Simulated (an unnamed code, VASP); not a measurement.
# One calculation of AlRu, two programs

The input INCAR:

```
SYSTEM = AlRu
PREC     = Accurate       ! precision mode
ENCUT    = 520            ! plane-wave cutoff, eV
EDIFF    = 1E-7           ! SCF threshold, eV
ISMEAR   = 1              ! smearing method
SIGMA    = 0.1            ! smearing width, eV
LREAL    = .False.        ! projectors in reciprocal space
LASPH    = .True.         ! aspherical terms in the spheres
NELM     = 100            ! most SCF steps
ALGO     = Normal         ! electronic algorithm
ISIF     = 2              ! what is computed and relaxed
LWAVE    = .False.        ! write WAVECAR
LCHARG   = .False.        ! write CHGCAR
LDIPOL   = .True.       
IDIPOL   = 3            
DIPOL    = 0.5 0.5 0.500
GGA      = PE             ! functional
NBANDS   = 63             ! bands
```

Contents of KPOINTS:

```
Automatic mesh
0
Gamma
  10 8 1
  0 0 0
```

POSCAR

```
AlRu
1.0
    4.2479899936      0.0000000000      0.0000000000
    0.0000000000      5.2027039355      0.0000000000
    0.0000000000      0.0000000000     27.9232938957
Ru Al
6 6
Direct
    0.0000000000     -0.0158064356      0.3960699205
    0.5000000000      0.6906867099      0.4306329514
    0.0000000000      0.3299732409      0.4792828799
    0.5000000000      0.0033605231      0.5207172151
    0.0000000000      0.6426466799      0.5693671249
    0.5000000000      0.3491394172      0.6039301815
    0.0000000000      0.4787214434      0.3939363329
    0.5000000000      0.1881018169      0.4334904460
    0.0000000000      0.8255788449      0.4816428992
    0.5000000000      0.5077549711      0.5183572712
    0.0000000000      0.1452317985      0.5665096347
    0.5000000000      0.8546109897      0.6060636671
```

Input for the unnamed code:

```yaml
crystal:
  lattice:
    - [4.2479899936, 0.0, 0.0]
    - [0.0, 5.2027039355, 0.0]
    - [0.0, 0.0, 27.9232938957]
  atoms:
    - { symbol: Ru, position: [0.0, -0.0158064356, 0.3960699205] }
    - { symbol: Al, position: [0.0, 0.4787214434, 0.3939363329] }
    - { symbol: Ru, position: [0.5, 0.6906867099, 0.4306329514] }
    - { symbol: Al, position: [0.5, 0.1881018169, 0.433490446] }
    - { symbol: Ru, position: [0.0, 0.3299732409, 0.4792828799] }
    - { symbol: Al, position: [0.0, 0.8255788449, 0.4816428992] }
    - { symbol: Ru, position: [0.5, 0.0033605231, 0.5207172151] }
    - { symbol: Al, position: [0.5, 0.5077549711, 0.5183572712] }
    - { symbol: Ru, position: [0.0, 0.6426466799, 0.5693671249] }
    - { symbol: Al, position: [0.0, 0.1452317985, 0.5665096347] }
    - { symbol: Ru, position: [0.5, 0.3491394172, 0.6039301815] }
    - { symbol: Al, position: [0.5, 0.8546109897, 0.6060636671] }
basis:
  ecutwfc: 420
kpoints:
  mp_grid: { grid: [10, 8, 1] }
hamiltonian:
  xc: pbe
  pseudopotentials: { kind: paw, paw: { folder: soft_1 } }
scf:
  occupations: { method: methfessel_paxton, width: 0.1 }
  n_extra_bands: 10
  max_iter: 160
output:
  forces: true
  eigenvalues: true
efield:
  axis: 3
  dipole_correction: true
```

Alike in both runs: task single point; functional PBE; k mesh 10 × 8 × 1; occupations methfessel-paxton of order 1, width 0.1 eV; no spin polarisation.

|  | VASP | unnamed code |
| --- | --- | --- |
| version | VASP 6.6.1 | unnamed code |
| potentials or method | VASP PAW PBE potentials, release 64 (Ru_pv, Al) | scalar-relativistic, plane waves, PAW |
| plane-wave cutoff (eV) | 520 | 420 |
| valence electrons in the cell | 102 | 114 |

```csv
,VASP,unnamed code,unnamed code less VASP
gap on the k mesh at the Fermi level (eV),none,none,-
rms of the force components (eV/Å),0.005,0.002,-0.0022
```

A gap of «none» marks a metal or a gap that the smearing closes. VASP's potentials hold 102 valence electrons a cell and the unnamed code's 114, so a difference there can come from the potentials and not from the codes.

Time and hardware:

- unnamed code: 17 s of wall time on 4 threads of an Intel Xeon 6975P-C (Granite Rapids), started by `dft run input.yaml --threads 4 --pin off --max-ram 10240MiB --backend cpu --events-out ev --progress --plain --runs-dir out`.

Each time is that of a single run on a host shared with other jobs, which can slow it. A time includes anything else that the run computed. The unnamed code was a development build. These times show the scale of the cost.
